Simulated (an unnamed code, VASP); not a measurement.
## Two plane-wave programs on PbS

Contents of INCAR:

```
  PREC = Accurate
  ENCUT = 500
  EDIFF = 1E-6
  ISMEAR = 0
  SIGMA = 0.1
  LREAL = False
  LASPH = True
  NELM = 120
  ALGO = Normal
  ISIF = 2
  LWAVE = False
  LCHARG = False
  GGA = PE
  NBANDS = 28
  GGA_COMPAT = False
```

File KPOINTS:

```
Automatic mesh
0
Gamma
  4 4 4
```

The input POSCAR:

```
PbS
1.0
    4.2309295315      0.0000000000      0.0000000000
    0.0000000000      4.2309295315      0.0000000000
    0.0000000000      0.0000000000      6.0293007313
Pb S
2 2
Direct
    0.0000000000      0.0000000000      0.0000000000
    0.5000000000      0.5000000000      0.5000000000
    0.5000000000      0.5000000000      0.0000000000
    0.0000000000      0.0000000000      0.5000000000
```

Input for the unnamed code:

```yaml
crystal:
  lattice:
    - [4.2309295315, 0.0, 0.0]
    - [0.0, 4.2309295315, 0.0]
    - [0.0, 0.0, 6.0293007313]
  atoms:
    - { symbol: Pb, position: [0.0, 0.0, 0.0] }
    - { symbol: S, position: [0.5, 0.5, 0.0] }
    - { symbol: Pb, position: [0.5, 0.5, 0.5] }
    - { symbol: S, position: [0.0, 0.0, 0.5] }
basis:
  ecutwfc: 420
kpoints:
  mp_grid: { grid: [4, 4, 4] }
hamiltonian:
  xc: pbe
  pseudopotentials: { kind: paw, paw: { folder: soft_1 } }
scf:
  occupations: { method: gaussian, width: 0.1 }
output:
  forces: true
  stress: true
  eigenvalues: true
```

Alike in both runs: task single point; functional PBE; k mesh 4 × 4 × 4; occupations gaussian, width 0.1 eV; no spin polarisation.

|  | VASP | unnamed code |
| --- | --- | --- |
| version | VASP 6.6.1 | unnamed code |
| potentials or method | VASP PAW PBE potentials, release 64 (Pb_d, S) | scalar-relativistic, plane waves, PAW |
| plane-wave cutoff (eV) | 500 | 420 |
| valence electrons in the cell | 40 | 40 |

|  | VASP | unnamed code | unnamed code less VASP |
| --- | --- | --- | --- |
| gap on the k mesh at the Fermi level (eV) | 0.48 | 0.48 | +0.002 |
| least direct gap on the mesh (eV) | 0.48 | 0.48 | +0.002 |
| pressure (GPa) | 0.3 | 0.4 | +0.07 |

Neither program's run includes spin-orbit coupling.

Time and hardware:

- unnamed code: 0.98 s of wall time on 4 threads of an Arm Neoverse V1, started by `dft run input.yaml --threads 4 --pin off --max-ram 12288MiB --backend cpu --events-out ev --progress --plain --runs-dir out`.

Each run was timed once on a shared host, so it is rough. A time includes anything else that the run computed. The unnamed code was a development build.
